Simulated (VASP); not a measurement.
# Y (Fm-3m) in VASP: notebook, part 2 of 2

VASP 6.6.1.

**5. Electric field gradients, PBE (volume scaled by 0.975)**

INCAR

```
SYSTEM = Y
PREC     = Accurate       ! precision mode
ENCUT    = 520            ! plane-wave cutoff, eV
EDIFF    = 1E-8           ! SCF threshold, eV
ISMEAR   = -1             ! smearing method
SIGMA    = 0.03           ! smearing width, eV
LREAL    = .False.        ! projectors in reciprocal space
LASPH    = .True.         ! aspherical terms in the spheres
NELM     = 80             ! most SCF steps
ALGO     = Normal         ! electronic algorithm
ISIF     = 2              ! what is computed and relaxed
LWAVE    = .False.        ! write WAVECAR
LCHARG   = .False.        ! write CHGCAR
GGA      = PE             ! functional
LEFG     = .True.       
NBANDS   = 12             ! bands
```

KPOINTS

```
Automatic mesh
0
Gamma
  12 12 12
  0 0 0
```

POSCAR

```
Y
1.0
    0.0000000000      2.5106450594      2.5106450594
    2.5106450594      0.0000000000      2.5106450594
    2.5106450594      2.5106450594      0.0000000000
Y
1
Direct
    0.0000000000      0.0000000000      0.0000000000
```

Potentials or basis: VASP PAW PBE potentials, release 64 (Y_sv).

Run with:

```console
$ cat potpaw_PBE.64/Y_sv/POTCAR > POTCAR
$ mpirun -np 1 vasp_std > vasp.out
```

OUTCAR:

```text
SYSTEM = Y
   PREC = Accurate
   ENCUT = 520
   EDIFF = 1E-8
   ISMEAR = -1
   LREAL = .False.
   LASPH = .True.
   NELM = 80
   ISIF = 2
   GGA = PE

 ion  position               nearest neighbor table
   1  0.000  0.000  0.000-

  LATTYP: Found a face centered cubic cell.
 ALAT       =     5.0212901188

  Lattice vectors:

 A1 = (   0.0000000000,   2.5106450594,   2.5106450594)
 A2 = (   2.5106450594,   0.0000000000,   2.5106450594)
 A3 = (   2.5106450594,   2.5106450594,   0.0000000000)

Analysis of symmetry for initial positions (statically):
=====================================================================
 Subroutine PRICEL returns:
 Original cell was already a primitive cell.

 Routine SETGRP: Setting up the symmetry group for a
 face centered cubic supercell.

 Subroutine GETGRP returns: Found 48 space group operations
 (whereof 48 operations were pure point group operations)
 out of a pool of 48 trial point group operations.

The static configuration has the point symmetry O_h .

Analysis of symmetry for dynamics (positions and initial velocities):
=====================================================================
 Subroutine PRICEL returns:
 Original cell was already a primitive cell.

 Routine SETGRP: Setting up the symmetry group for a
 face centered cubic supercell.

 Subroutine GETGRP returns: Found 48 space group operations
 (whereof 48 operations were pure point group operations)
 out of a pool of 48 trial point group operations.

The dynamic configuration has the point symmetry O_h .

 Subroutine INISYM returns: Found 48 space group operations
[... 150 lines left out ...]
  band No.  band energies     occupation
      1     -39.3763      2.00000
      2     -19.0532      2.00000
      3     -19.0532      2.00000
      4     -19.0532      2.00000
      5      -1.5640      2.00000
      6       5.0532      0.00000
      7       5.0532      0.00000
      8       5.0532      0.00000
      9       7.1285      0.00000
     10       7.1285      0.00000
     11      12.2831      0.00000
     12      15.6394      0.00000
[... 331 lines left out ...]
 k-point    24 :      -0.4167    0.1667    0.0000
  band No.  band energies     occupation
      1     -39.2955      2.00000
      2     -19.6164      2.00000
      3     -19.2485      2.00000
      4     -19.1569      2.00000
      5       1.8151      2.00000
      6       3.3771      0.01169
      7       4.3545      0.00000
      8       5.4034      0.00000
      9       8.2207      0.00000
     10       9.2413      0.00000
     11      10.8957      0.00000
     12      13.5709      0.00000

 [... further k-points ...]
[... 5 lines left out ...]
  --------------------------------------------------------------------------------------
  -------------------------------------------------------------------------------------
  Total        0.1745525      0.1745525      0.1745525      0.0000000      0.0000000      0.0000000
  in kB        8.8358973      8.8358973      8.8358973      0.0000000      0.0000000      0.0000000
  external PRESSURE =       8.8358973 kB  Pullay stress =       0.0000000 kB

 VOLUME and BASIS-vectors are now :
 -----------------------------------------------------------------------------
  energy-cutoff  :      520.00
  volume of cell :       31.65
      direct lattice vectors                 reciprocal lattice vectors
     0.000000000  2.510645059  2.510645059    -0.199152006  0.199152006  0.199152006
     2.510645059  0.000000000  2.510645059     0.199152006 -0.199152006  0.199152006
     2.510645059  2.510645059  0.000000000     0.199152006  0.199152006 -0.199152006

 POSITION                                       TOTAL-FORCE (eV/Angst)
 -----------------------------------------------------------------------------------
      0.00000      0.00000      0.00000         0.000000     -0.000000      0.000000
 -----------------------------------------------------------------------------------
    total drift:                                0.000000     -0.000000     -0.000000

  FREE ENERGIE OF THE ION-ELECTRON SYSTEM (eV)
  ---------------------------------------------------
  free  energy   TOTEN  =        -6.4064814663 eV

  energy  without entropy=       -6.4013151966  energy(sigma->0) =       -6.40389833

 Electric field gradients (V/A^2)
---------------------------------------------------------------------
 ion       V_xx      V_yy      V_zz      V_xy      V_xz      V_yz
---------------------------------------------------------------------
   1      -0.000    -0.000    -0.000     0.000     0.000     0.000
---------------------------------------------------------------------

 Electric field gradients after diagonalization (V/A^2)
 (convention: |V_zz| > |V_xx| > |V_yy|)
----------------------------------------------------------------------
 ion       V_xx      V_yy      V_zz     asymmetry (V_yy - V_xx)/ V_zz
----------------------------------------------------------------------
   1      -0.000    -0.000     0.000       0.000
----------------------------------------------------------------------

           NMR quadrupolar parameters

 Cq : quadrupolar parameter    Cq=e*Q*V_zz/h
 eta: asymmetry parameters     (V_yy - V_xx)/ V_zz
 Q  : nuclear electric quadrupole moment in mb (millibarn)
----------------------------------------------------------------------
 ion       Cq(MHz)       eta       Q (mb)
----------------------------------------------------------------------
   1       0.000       0.000       1.000
----------------------------------------------------------------------
```

OSZICAR:

```text
N       E                     dE             d eps       ncg     rms          rms(c)
DAV:   1     0.265112899505E+02    0.26511E+02   -0.56703E+03  1728   0.838E+02
DAV:   2    -0.520318139057E+01   -0.31714E+02   -0.30869E+02  2072   0.168E+02
DAV:   3    -0.654602024377E+01   -0.13428E+01   -0.13192E+01  2460   0.227E+01
DAV:   4    -0.657975370591E+01   -0.33733E-01   -0.33702E-01  1940   0.347E+00
DAV:   5    -0.658043768995E+01   -0.68398E-03   -0.68396E-03  2260   0.386E-01    0.224E+01
DAV:   6    -0.643206782067E+01    0.14837E+00   -0.18770E-01  1848   0.290E+00    0.137E+01
DAV:   7    -0.641008459824E+01    0.21983E-01   -0.27473E-01  2048   0.352E+00    0.127E+00
DAV:   8    -0.640664720957E+01    0.34374E-02   -0.35213E-02  2008   0.144E+00    0.318E-01
DAV:   9    -0.640653017263E+01    0.11704E-03   -0.63674E-04  2116   0.203E-01    0.112E-01
DAV:  10    -0.640648121580E+01    0.48957E-04   -0.19549E-04  1916   0.117E-01    0.387E-02
DAV:  11    -0.640648281021E+01   -0.15944E-05   -0.20361E-05  1992   0.356E-02    0.208E-02
DAV:  12    -0.640648176369E+01    0.10465E-05   -0.15831E-06  1984   0.107E-02    0.809E-03
DAV:  13    -0.640648147274E+01    0.29096E-06   -0.32572E-07  2112   0.407E-03    0.538E-04
DAV:  14    -0.640648145217E+01    0.20566E-07   -0.11176E-08  1604   0.782E-04    0.333E-04
DAV:  15    -0.640648146238E+01   -0.10205E-07   -0.10453E-09  1032   0.212E-04    0.802E-05
DAV:  16    -0.640648146628E+01   -0.39058E-08   -0.21099E-10   976   0.113E-04
   1 F= -.64064815E+01 E0= -.64038983E+01  d E =-.516627E-02
```

stdout:

```text
POSCAR found type information on POSCAR Y
 POSCAR found :  1 types and       1 ions
 scaLAPACK will be used
 LDA part: xc-table for (Slater+PW92), standard interpolation
 POSCAR, INCAR and KPOINTS ok, starting setup
 FFT: planning ... GRIDC
 FFT: planning ... GRID_SOFT
 FFT: planning ... GRID
 WAVECAR not read
 entering main loop
ion   1
```

It took 29 s on 1 thread of Intel Xeon Platinum 8259CL at 2.50GHz (Skylake/Cascade Lake), shared host; peak memory 0.19 GiB.

What came out:

* Free energy: -6.4065 eV
* Pressure: 0.9 GPa

Caveat: without QUAD_EFG the Cq values of the log hold for a quadrupole moment of 1 mb, not for the nuclei.

**6. Electric field gradients, PBE (volume scaled by 1.025)**

INCAR

```
SYSTEM = Y
PREC = Accurate ; ENCUT = 520
EDIFF = 1E-8 ; ISMEAR = -1
SIGMA = 0.03 ; LREAL = .False.
LASPH = .True. ; NELM = 80
ALGO = Normal ; ISIF = 2
LWAVE = .False. ; LCHARG = .False.
GGA = PE ; LEFG = .True.
NBANDS = 12
```

KPOINTS is that of step 5.

POSCAR

```
Y
1.0
    0.0000000000      2.5528486571      2.5528486571
    2.5528486571      0.0000000000      2.5528486571
    2.5528486571      2.5528486571      0.0000000000
Y
1
Direct
    0.0000000000      0.0000000000      0.0000000000
```

Potentials or basis: VASP PAW PBE potentials, release 64 (Y_sv).

Run with:

```console
$ cat potpaw_PBE.64/Y_sv/POTCAR > POTCAR
$ mpirun -np 1 vasp_std > vasp.out
```

OUTCAR:

```text
SYSTEM = Y
   PREC = Accurate
   ENCUT = 520
   EDIFF = 1E-8
   ISMEAR = -1
   LREAL = .False.
   LASPH = .True.
   NELM = 80
   ISIF = 2
   GGA = PE

 ion  position               nearest neighbor table
   1  0.000  0.000  0.000-

  LATTYP: Found a face centered cubic cell.
 ALAT       =     5.1056973142

  Lattice vectors:

 A1 = (   0.0000000000,   2.5528486571,   2.5528486571)
[... 566 lines left out ...]
    total drift:                               -0.000000     -0.000000     -0.000000

  FREE ENERGIE OF THE ION-ELECTRON SYSTEM (eV)
  ---------------------------------------------------
  free  energy   TOTEN  =        -6.4052973350 eV

  energy  without entropy=       -6.4000686160  energy(sigma->0) =       -6.40268298

 Electric field gradients (V/A^2)
---------------------------------------------------------------------
 ion       V_xx      V_yy      V_zz      V_xy      V_xz      V_yz
---------------------------------------------------------------------
   1       0.000    -0.000    -0.000    -0.000    -0.000    -0.000
---------------------------------------------------------------------

 Electric field gradients after diagonalization (V/A^2)
 (convention: |V_zz| > |V_xx| > |V_yy|)
----------------------------------------------------------------------
 ion       V_xx      V_yy      V_zz     asymmetry (V_yy - V_xx)/ V_zz
----------------------------------------------------------------------
   1       0.000     0.000    -0.000       0.000
----------------------------------------------------------------------

           NMR quadrupolar parameters

 Cq : quadrupolar parameter    Cq=e*Q*V_zz/h
 eta: asymmetry parameters     (V_yy - V_xx)/ V_zz
 Q  : nuclear electric quadrupole moment in mb (millibarn)
----------------------------------------------------------------------
 ion       Cq(MHz)       eta       Q (mb)
----------------------------------------------------------------------
   1      -0.000       0.000       1.000
----------------------------------------------------------------------
```

stdout:

```text
POSCAR found type information on POSCAR Y
 POSCAR found :  1 types and       1 ions
 scaLAPACK will be used
 LDA part: xc-table for (Slater+PW92), standard interpolation
 POSCAR, INCAR and KPOINTS ok, starting setup
 FFT: planning ... GRIDC
 FFT: planning ... GRID_SOFT
 FFT: planning ... GRID
 WAVECAR not read
 entering main loop
ion   1
```

It took 29 s on 1 thread of Intel Xeon Platinum 8259CL at 2.50GHz (Skylake/Cascade Lake), shared host; peak memory 0.19 GiB.

Results:

```yaml
Free_energy: -6.4053 eV
Pressure: -1.1 GPa
```

Levels at points of the mesh, in eV from the Fermi level:
```tsv
k point	band 1	band 2	band 3	band 4	band 5	band 6	band 7	band 8	band 9	band 10
(0.00, 0.00, 0.00)	-42.73	-22.45	-22.45	-22.45	-4.72	1.77	1.77	1.77	3.72	3.72
(0.50, 0.00, 0.00)	-42.67	-22.97	-22.51	-22.51	-1.95	0.56	1.61	1.61	5.12	5.12
(0.50, 0.50, 0.00)	-42.65	-22.94	-22.63	-22.63	-1.69	-0.83	1.99	5.14	5.52	5.52
```

Caveat: without QUAD_EFG the Cq values of the log hold for a quadrupole moment of 1 mb, not for the nuclei.

**7. The runs side by side**

| cell | gap on the mesh (eV) | pressure (GPa) |
| --- | --- | --- |
| a = 3.520 Å, angles 60.0°, 1 atom | none | 2.0 |
| a = 3.581 Å, angles 60.0°, 1 atom | none | -0.1 |
| a = 3.551 Å, angles 60.0°, 1 atom | none | 0.9 |
| a = 3.610 Å, angles 60.0°, 1 atom | none | -1.1 |

Alike in all rows: task electric field gradients; level PBE; potentials or basis VASP PAW PBE potentials, release 64 (Y_sv); no spin polarisation; k mesh 12 × 12 × 12; cutoff (eV) 520; smearing fermi-dirac 0.03 eV.

Total energies depend on the potentials used, so only differences within one code and one set of settings carry meaning.
